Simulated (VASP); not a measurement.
Set up this calculation in VASP 6.6.1, as the native input.

```yaml
Task: single point
Functional: PBE
Potentials_or_basis: VASP PAW PBE potentials, release 64 (Hf_pv, B)
Cutoff: 500 eV
k_mesh: 12 × 12 × 9
Occupations: methfessel-paxton, width 0.1 eV
Spin: no spin polarisation
Dipole_correction: no
Further_INCAR_settings: ALGO = Normal; EDIFF = 1e-06; NBANDS = 15
```

The structure of HfB2 lies in POSCAR:

```
HfB2
1.0
    3.0796003453      0.0000000000      0.0000000000
   -1.5398001726      2.6670121346      0.0000000000
    0.0000000000      0.0000000000      3.6178438706
Hf B
1 2
Direct
    0.0000000000      0.0000000000      0.0000000000
    0.3333333333      0.6666666667      0.5000000000
    0.6666666667      0.3333333333      0.5000000000
```

The input as run:

INCAR

```
PREC = Accurate
ENCUT = 500
EDIFF = 1E-6
ISMEAR = 1
SIGMA = 0.1
LREAL = False
LASPH = True
NELM = 120
ALGO = Normal
ISIF = 2
LWAVE = False
LCHARG = False
GGA = PE
NBANDS = 15
GGA_COMPAT = False
```

KPOINTS

```
Automatic mesh
0
Gamma
  12 12 9
```

Potentials or basis: VASP PAW PBE potentials, release 64 (Hf_pv, B).

Launch:

```console
$ cat potpaw_PBE.64/Hf_pv/POTCAR potpaw_PBE.64/B/POTCAR > POTCAR
$ mpirun -np 1 vasp_std > vasp.out
```

Results of the run:

```json
{
  "Pressure": "2.5 GPa",
  "Band gap on the k mesh": "zero (bands 8 and 9 overlap by 1.75 eV)"
}
```

Caveat: the stress differs along the axes, from -12 to 10 GPa; spin-orbit coupling is left out, which moves the levels of the heavy elements.

Wall time 43 s on 1 thread of Intel Xeon 8481C (shared host), peak memory 0.17 GiB.
